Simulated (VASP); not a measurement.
# Ba (Im-3m) in VASP: further runs

Runs on Ba. Level: PBEsol. Tasks: single point.

All numbers are computed with VASP 6.6.1; they aren't measurements. Logs are shortened: lines on timing, memory, paths and dates and some standing lists are left out, and cuts for length are marked.

## Step 1: The cell of the first run

The structure is cubic, space group Im-3m (No. 229). Conventional cell: a = 4.887 Å, b = 4.887 Å, c = 4.887 Å, α = 90.00°, β = 90.00°, γ = 90.00°. Ba (site symmetry m-3m) has 14 Ba at 4.23 to 4.89 Å within 5.6 Å.

## Step 2: Single point, PBEsol (58.35 Å³/atom)

INCAR

```
PREC = Accurate
ENCUT = 500
EDIFF = 1E-6
ISMEAR = 0
SIGMA = 0.05
LREAL = False
LASPH = True
NELM = 120
ALGO = Normal
ISIF = 2
LWAVE = False
LCHARG = False
GGA = PS
NBANDS = 11
GGA_COMPAT = False
```

KPOINTS

```
regular mesh
0
Gamma
  12 12 12
```

POSCAR

```
Ba
1.0
   -2.4434032992      2.4434032992      2.4434032992
    2.4434032992     -2.4434032992      2.4434032992
    2.4434032992      2.4434032992     -2.4434032992
Ba
1
Direct
    0.0000000000      0.0000000000      0.0000000000
```

Potentials or basis: VASP PAW PBE potentials, release 64 (Ba_sv).

Command:

```sh
$ cat potpaw_PBE.64/Ba_sv/POTCAR > POTCAR
$ mpirun -np 1 vasp_std > vasp.out
```

OUTCAR:

```text
PREC = Accurate
   ENCUT = 500
   EDIFF = 1E-6
   ISMEAR = 0
   LREAL = False
   LASPH = True
   NELM = 120
   ISIF = 2
   GGA = PS

 ion  position               nearest neighbor table
   1  0.000  0.000  0.000-

  LATTYP: Found a body centered cubic cell.
 ALAT       =     4.8868065984

  Lattice vectors:

 A1 = (  -2.4434032992,   2.4434032992,   2.4434032992)
 A2 = (   2.4434032992,  -2.4434032992,   2.4434032992)
 A3 = (   2.4434032992,   2.4434032992,  -2.4434032992)

Analysis of symmetry for initial positions (statically):
=====================================================================
 Subroutine PRICEL returns:
 Original cell was already a primitive cell.

 Routine SETGRP: Setting up the symmetry group for a
 body centered cubic supercell.

 Subroutine GETGRP returns: Found 48 space group operations
 (whereof 48 operations were pure point group operations)
 out of a pool of 48 trial point group operations.

The static configuration has the point symmetry O_h .

Analysis of symmetry for dynamics (positions and initial velocities):
=====================================================================
 Subroutine PRICEL returns:
 Original cell was already a primitive cell.

 Routine SETGRP: Setting up the symmetry group for a
 body centered cubic supercell.

 Subroutine GETGRP returns: Found 48 space group operations
 (whereof 48 operations were pure point group operations)
 out of a pool of 48 trial point group operations.

The dynamic configuration has the point symmetry O_h .

 Subroutine INISYM returns: Found 48 space group operations
 (whereof 48 operations are pure point group operations),
 and found     1 'primitive' translations

----------------------------------------------------------------------------------------

                                     Primitive cell

  volume of cell :      58.3506

  direct lattice vectors                    reciprocal lattice vectors
    -2.443403299  2.443403299  2.443403299     0.000000000  0.204632612  0.204632612
     2.443403299 -2.443403299  2.443403299     0.204632612  0.000000000  0.204632612
     2.443403299  2.443403299 -2.443403299     0.204632612  0.204632612  0.000000000

  length of vectors
     4.232098658  4.232098658  4.232098658     0.289394216  0.289394216  0.289394216

  position of ions in fractional coordinates (direct lattice)
     0.000000000  0.000000000  0.000000000

  ion indices of the primitive-cell ions
   primitive index   ion index
                 1           1

----------------------------------------------------------------------------------------

 KPOINTS: regular mesh

Automatic generation of k-mesh.
 Grid dimensions read from file:
 generate k-points for:   12   12   12

 Generating k-lattice:

  Cartesian coordinates                     Fractional coordinates (reciprocal lattice)
     0.000000000  0.017052718  0.017052718     0.083333333  0.000000000  0.000000000
     0.017052718  0.000000000  0.017052718     0.000000000  0.083333333  0.000000000
     0.017052718  0.017052718  0.000000000     0.000000000  0.000000000  0.083333333

  Length of vectors
     0.024116185  0.024116185  0.024116185

  Shift w.r.t. Gamma in fractional coordinates (k-lattice)
     0.000000000  0.000000000  0.000000000

 Subroutine IBZKPT returns following result:
 ===========================================

 Found     72 irreducible k-points:

 Following reciprocal coordinates:
            Coordinates               Weight
  0.000000  0.000000  0.000000      1.000000
  0.083333  0.000000  0.000000     12.000000
  0.166667  0.000000  0.000000     12.000000
  0.250000  0.000000  0.000000     12.000000
  0.333333  0.000000  0.000000     12.000000
  0.416667  0.000000  0.000000     12.000000
[... 16 lines left out ...]
  0.333333  0.083333  0.083333     24.000000
  0.416667  0.083333  0.083333     12.000000
 [... further k-points ...]
   k-points           NKPTS =     72   k-points in BZ     NKDIM =     72   number of bands    NBANDS=     11
   number of dos      NEDOS =    301   number of ions     NIONS =      1
   total plane-waves  NPLWV =  32768
   dimension x,y,z NGX =    32 NGY =   32 NGZ =   32
   dimension x,y,z NGXF=    64 NGYF=   64 NGZF=   64
   ions per type =               1
   NGX,Y,Z   is equivalent  to a cutoff of  12.57, 12.57, 12.57 a.u.
   NGXF,Y,Z  is equivalent  to a cutoff of  25.14, 25.14, 25.14 a.u.
 SYSTEM =  unknown system
   PREC   = accura    normal or accurate (medium, high low for compatibility)
   ISTART =      0    job   : 0-new  1-cont  2-samecut
   ICHARG =      2    charge: 1-file 2-atom 10-const
   ISPIN  =      1    spin polarized calculation?
   LNONCOLLINEAR =      F non collinear calculations
   LSORBIT =      F    spin-orbit coupling
   LASPH  =      T    aspherical Exc in radial PAW
   ENCUT  =  500.0 eV  36.75 Ry    6.06 a.u.   7.72  7.72  7.72*2*pi/ulx,y,z
   NELM   =    120;   NELMIN=  2; NELMDL= -5     # of ELM steps
   EDIFF  = 0.1E-05   stopping-criterion for ELM
   LREAL  =      F    real-space projection
   EDIFFG = 0.1E-04   stopping-criterion for IOM
   NSW    =      0    number of steps for IOM
   IBRION =     -1    ionic relax: 0-MD 1-quasi-New 2-CG
   NFREE  =      0    steps in history (QN), initial steepest desc. (CG)
   ISIF   =      2    stress and relaxation
   ISYM   =      2    0-nonsym 1-usesym 2-fastsym
   POTIM  = 0.5000    time-step for ionic-motion
   TEBEG  =    0.0;   TEEND  =   0.0 temperature during run
   PSTRESS=    0.0 pullay stress
   NELECT =      10.0000    total number of electrons
   NUPDOWN=      -1.0000    fix difference up-down
   EMIN   =  10.00;   EMAX   =-10.00  energy-range for DOS
   EFERMI =   0.00;   METHOD = LEGACY
   ISMEAR =     0;   SIGMA  =   0.05  broadening in eV -4-tet -1-fermi 0-gaus
   EFERMI_NEDOS =   21; number of points for ismear=-14 and -15
   IALGO  =     38    algorithm
   IMIX   =      4    mixing-type and parameters
     AMIX     =   0.40;   BMIX     =  1.00
     AMIX_MAG =   1.60;   BMIX_MAG =  1.00
  volume/ion in A,a.u.               =      58.35       393.77
  Fermi-wavevector in a.u.,A,eV,Ry     =   0.909340  1.718404 11.250650  0.826899
  Thomas-Fermi vector in A             =   2.033373
   LORBIT       =      0    0 simple, 1 ext, 2 COOP (PROOUT), +10 PAW based schemes
   GGA     = PS    functional components
   LHFCALC =     F    Hartree Fock is set to
   AEXX    =    0.0000 exact exchange contribution
   IVDW    =     0    specifies the selected vdW correction
   LEPSILON=     F    determine dielectric tensor
   LRPA    =     F    only Hartree local field effects (RPA)
 non-spin polarized calculation
 Gauss-broadening in eV      SIGMA  =   0.05
  energy-cutoff  :      500.00
  volume of cell :       58.35
 maximum number of plane-waves:      1508
   NGX = 15   NGY = 15   NGZ = 15

 number of electron      10.0000001 magnetization

 Free energy of the ion-electron system (eV)
  ---------------------------------------------------
  ext. energy  EPLUGINS =         0.00000000
  ---------------------------------------------------
  free energy    TOTEN  =        -2.14927214 eV

  energy without entropy =       -2.14735529  energy(sigma->0) =       -2.14831371

 E-fermi :   1.7909     XC(G=0):  -7.7600

 val. band max:        1.7651671549   @ k =  -0.3333   0.3333   0.3333
 cond. band min:       1.8118997023   @ k =  -0.4167  -0.4167   0.1667
 fundamental gap:      0.0467325474
 Fermi energy:         1.7908667518

 k-point     1 :       0.0000    0.0000    0.0000
  band No.  band energies     occupation
      1     -26.9398      2.00000
      2     -11.8204      2.00000
      3     -11.8204      2.00000
      4     -11.8204      2.00000
      5      -1.0097      2.00000
      6       3.6891      0.00000
      7       3.6891      0.00000
      8       3.6891      0.00000
      9       5.2316      0.00000
     10       5.2316      0.00000
     11       8.9555      0.00000

 k-point     2 :       0.0833    0.0000    0.0000
  band No.  band energies     occupation
      1     -26.9357      2.00000
      2     -11.8639      2.00000
      3     -11.8335      2.00000
      4     -11.8208      2.00000
      5      -0.8664      2.00000
      6       3.5714      0.00000
      7       3.6282      0.00000
      8       3.8352      0.00000
      9       5.0357      0.00000
     10       5.2196      0.00000
     11       9.1225      0.00000

 k-point     3 :       0.1667    0.0000    0.0000
  band No.  band energies     occupation
      1     -26.9246      2.00000
      2     -11.9796      2.00000
      3     -11.8689      2.00000
      4     -11.8217      2.00000
      5      -0.4690      2.00000
      6       3.2889      0.00000
      7       3.3663      0.00000
      8       4.2660      0.00000
      9       4.8575      0.00000
     10       5.2173      0.00000
     11       9.4736      0.00000

 k-point     4 :       0.2500    0.0000    0.0000
  band No.  band energies     occupation
      1     -26.9094      2.00000
      2     -12.1310      2.00000
      3     -11.9164      2.00000
      4     -11.8230      2.00000
      5       0.0763      2.00000
      6       2.9667      0.00000
      7       3.0013      0.00000
      8       4.9582      0.00000
      9       4.9640      0.00000
     10       5.2861      0.00000
     11       9.4025      0.00000

 k-point     5 :       0.3333    0.0000    0.0000
  band No.  band energies     occupation
      1     -26.8940      2.00000
      2     -12.2757      2.00000
      3     -11.9631      2.00000
      4     -11.8244      2.00000
      5       0.5650      2.00000
      6       2.6933      0.00000
      7       2.8633      0.00000
      8       5.1701      0.00000
      9       5.4591      0.00000
     10       5.8650      0.00000
     11       8.6974      0.00000
[... 211 lines left out ...]
 k-point    21 :       0.1667    0.0833    0.0833
  band No.  band energies     occupation
      1     -26.9048      2.00000
      2     -12.1734      2.00000
      3     -11.9049      2.00000
      4     -11.8560      2.00000
      5       0.3151      2.00000
      6       2.7766      0.00000
      7       2.7909      0.00000
      8       5.1041      0.00000
      9       5.3420      0.00000
     10       5.4697      0.00000
     11       9.7285      0.00000

 k-point    22 :       0.2500    0.0833    0.0833
  band No.  band energies     occupation
      1     -26.8912      2.00000
      2     -12.2790      2.00000
      3     -11.9687      2.00000
      4     -11.8607      2.00000
      5       0.8372      2.00000
      6       2.5625      0.00000
      7       2.6459      0.00000
      8       5.2652      0.00000
      9       5.5630      0.00000
     10       6.3468      0.00000
     11       9.0505      0.00000

 k-point    23 :       0.3333    0.0833    0.0833
  band No.  band energies     occupation
      1     -26.8812      2.00000
      2     -12.3503      2.00000
      3     -12.0188      2.00000
      4     -11.8641      2.00000
      5       1.0936      2.00000
      6       2.4226      0.00000
      7       2.8772      0.00000
      8       5.3722      0.00000
      9       5.7719      0.00000
     10       7.1859      0.00000
     11       8.3875      0.00000

 k-point    24 :       0.4167    0.0833    0.0833
  band No.  band energies     occupation
      1     -26.8776      2.00000
      2     -12.3755      2.00000
      3     -12.0376      2.00000
      4     -11.8654      2.00000
      5       1.1361      2.00000
      6       2.3756      0.00000
      7       3.0979      0.00000
      8       5.3568      0.00000
      9       5.8750      0.00000
     10       7.7469      0.00000
     11       7.9526      0.00000

 [... further k-points ...]

------------------------ aborting loop because EDIFF is reached ----------------------------------------

  FORCE on cell =-STRESS in cart. coord.  units (eV):
  Direction    XX          YY          ZZ          XY          YZ          ZX
  --------------------------------------------------------------------------------------
  -------------------------------------------------------------------------------------
  Total        0.0067595      0.0067595      0.0067595      0.0000000      0.0000000      0.0000000
  in kB        0.1855998      0.1855998      0.1855998      0.0000000      0.0000000      0.0000000
  external PRESSURE =       0.1855998 kB  Pullay stress =       0.0000000 kB

 VOLUME and BASIS-vectors are now :
 -----------------------------------------------------------------------------
  energy-cutoff  :      500.00
  volume of cell :       58.35
      direct lattice vectors                 reciprocal lattice vectors
    -2.443403299  2.443403299  2.443403299     0.000000000  0.204632612  0.204632612
     2.443403299 -2.443403299  2.443403299     0.204632612  0.000000000  0.204632612
     2.443403299  2.443403299 -2.443403299     0.204632612  0.204632612  0.000000000

 POSITION                                       TOTAL-FORCE (eV/Angst)
 -----------------------------------------------------------------------------------
      0.00000      0.00000      0.00000        -0.000000     -0.000000      0.000000
 -----------------------------------------------------------------------------------
    total drift:                               -0.000000      0.000000     -0.000000

  FREE ENERGIE OF THE ION-ELECTRON SYSTEM (eV)
  ---------------------------------------------------
  free  energy   TOTEN  =        -2.1492721400 eV

  energy  without entropy=       -2.1473552864  energy(sigma->0) =       -2.14831371
```

Run time: 36 s. Hardware: 1 thread of Intel Xeon 8259CL, shared host; peak memory 0.19 GiB.

Results:

- Free energy: -2.1493 eV
- Pressure: 0.0 GPa
- Band gap on the k mesh: zero (bands 5 and 6 overlap by 1.24 eV)

Caveat: the PAW data sets were made with another functional, which shifts forces and pressure a little; spin-orbit coupling is left out, which moves the levels of the heavy elements.

[end of part 1 of 2]

The gap in the log of VASP goes by the Fermi energy; the results here count the filled bands.